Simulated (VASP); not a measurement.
Write the native input for VASP 6.6.1 that does the following.

| Property | Result |
| --- | --- |
| Task | single point |
| Functional | r2SCAN50 |
| Potentials or basis | VASP PAW PBE potentials, release 64 (La) |
| Cutoff | 520 eV |
| k mesh | 6 × 6 × 6 |
| Occupations | gaussian, width 0.025 eV |
| Spin | no spin polarisation |
| Dipole correction | no |
| Grid for exact exchange (PRECFOCK) | Normal |
| Further INCAR settings | ALGO = Normal; EDIFF = 1e-06; NBANDS = 12 |
| Share of exact exchange | 0.5 |

The system is La.

```
La
1.0
    -2.15178    2.15178    2.15178
     2.15178   -2.15178    2.15178
     2.15178    2.15178   -2.15178
La
1
Direct
  0.00000 0.00000 0.00000
```

This isn't the form of La at room conditions, which is double hcp.

The input as run:

POSCAR

```
La
1.0
   -2.1517794217      2.1517794217      2.1517794217
    2.1517794217     -2.1517794217      2.1517794217
    2.1517794217      2.1517794217     -2.1517794217
La
1
Direct
    0.0000000000      0.0000000000      0.0000000000
```

INCAR.step1

```
SYSTEM = La
PREC     = Accurate       ! precision mode
ENCUT    = 520            ! plane-wave cutoff, eV
EDIFF    = 1E-5           ! SCF threshold, eV
ISMEAR   = 0              ! smearing method
SIGMA    = 0.025          ! smearing width, eV
LREAL    = .False.        ! projectors in reciprocal space
LASPH    = .True.         ! aspherical terms in the spheres
NELM     = 100            ! most SCF steps
ALGO     = Normal         ! electronic algorithm
ISIF     = 2              ! what is computed and relaxed
LWAVE    = .True.         ! write WAVECAR
LCHARG   = .False.        ! write CHGCAR
NBANDS   = 12             ! bands
GGA      = PE             ! functional
```

INCAR.step2

```
SYSTEM = La
PREC     = Accurate       ! precision mode
ENCUT    = 520            ! plane-wave cutoff, eV
EDIFF    = 1E-6           ! SCF threshold, eV
ISMEAR   = 0              ! smearing method
SIGMA    = 0.025          ! smearing width, eV
LREAL    = .False.        ! projectors in reciprocal space
LASPH    = .True.         ! aspherical terms in the spheres
NELM     = 100            ! most SCF steps
ALGO     = Normal         ! electronic algorithm
ISIF     = 2              ! what is computed and relaxed
LWAVE    = .False.        ! write WAVECAR
LCHARG   = .False.        ! write CHGCAR
METAGGA  = R2SCAN         ! meta-GGA
LHFCALC  = .True.         ! exact exchange
AEXX     = 0.5            ! exact-exchange fraction
LMIXTAU  = .True.       
PRECFOCK = Normal       
NBANDS   = 12             ! bands
ISTART   = 1
```

KPOINTS

```
regular mesh
0
Gamma
  6 6 6
  0 0 0
```

Potentials or basis: VASP PAW PBE potentials, release 64 (La).

The run is started by

```bash
$ cat potpaw_PBE.64/La/POTCAR > POTCAR
$ cp INCAR.step1 INCAR
$ mpirun -np 1 vasp_std > vasp.out
$ cp INCAR.step2 INCAR
$ mpirun -np 1 vasp_std > vasp.out
```

It gave:

| Property | Result |
| --- | --- |
| Pressure | 0.7 GPa |
| Band gap on the k mesh | zero (an odd number of electrons rules out a gap without spin polarisation) |

Caveat: the PAW data sets were made with another functional, which shifts forces and pressure a little; spin-orbit coupling is left out, which moves the levels of the heavy elements.

Wall time 10 min on 1 thread of Intel(R) Xeon(R) 6975P-C (Granite Rapids) (shared host), peak memory 0.18 GiB.
